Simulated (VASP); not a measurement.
Here is a VASP 6.6.1 calculation.

POSCAR

```
AlCo3
1.0
    3.5749480000      0.0000000000      0.0000000000
    0.0000000000      3.5749480000      0.0000000000
    0.0000000000      0.0000000000      3.5749480000
Al Co
1 3
Direct
    0.0000000000      0.0000000000      0.0000000000
    0.5000000000      0.5000000000      0.0000000000
    0.5000000000      0.0000000000      0.5000000000
    0.0000000000      0.5000000000      0.5000000000
```

File INCAR.step1:

```
SYSTEM = AlCo3
PREC     = Accurate       ! precision mode
ENCUT    = 520            ! plane-wave cutoff, eV
ISMEAR   = 0              ! smearing method
SIGMA    = 0.1            ! smearing width, eV
LREAL    = .FALSE.        ! projectors in reciprocal space
LASPH    = .TRUE.         ! aspherical terms in the spheres
NELM     = 60             ! most SCF steps
NBANDS   = 23             ! bands
GGA      = PE             ! functional
ALGO     = Normal         ! electronic algorithm
EDIFF    = 1E-4           ! SCF threshold, eV
LWAVE    = .TRUE.         ! write WAVECAR
LCHARG   = .FALSE.        ! write CHGCAR
```

INCAR.step2

```
SYSTEM = AlCo3
PREC     = Accurate       ! precision mode
ENCUT    = 520            ! plane-wave cutoff, eV
EDIFF    = 1E-6           ! SCF threshold, eV
ISMEAR   = 0              ! smearing method
SIGMA    = 0.1            ! smearing width, eV
LREAL    = .FALSE.        ! projectors in reciprocal space
LASPH    = .TRUE.         ! aspherical terms in the spheres
NELM     = 60             ! most SCF steps
ALGO     = Normal         ! electronic algorithm
ISIF     = 2              ! what is computed and relaxed
LWAVE    = .FALSE.        ! write WAVECAR
LCHARG   = .FALSE.        ! write CHGCAR
METAGGA  = R2SCAN         ! meta-GGA
LMIXTAU  = .TRUE.       
NBANDS   = 23             ! bands
ISTART   = 1
```

KPOINTS

```
Automatic mesh
0
G
  12 12 12
  0 0 0
```

Potentials or basis: VASP PAW PBE potentials, release 64 (Al, Co).

Command:

```bash
$ cat potpaw_PBE.64/Al/POTCAR potpaw_PBE.64/Co/POTCAR > POTCAR
$ cp INCAR.step1 INCAR
$ mpirun -np 1 vasp_std > vasp.out
$ cp INCAR.step2 INCAR
$ mpirun -np 1 vasp_std > vasp.out
```

Estimate the pressure.

-13.2 GPa.

What does it give for the band gap on the k mesh?

Zero (bands 15 and 16 overlap by 1.09 eV).

Caveat: the cell stands under tension; the PAW data sets were made with another functional, which shifts forces and pressure a little; the run has no spin polarisation. Spin polarisation is off, so any magnetic state and its effect on volume and gap are missing.

Cost: the r2SCAN single point behind this (4 atoms in its input) took 2.1 min of wall time on one MPI rank of Intel Xeon 6975P-C (Granite Rapids). The host was shared, so the time is rough.
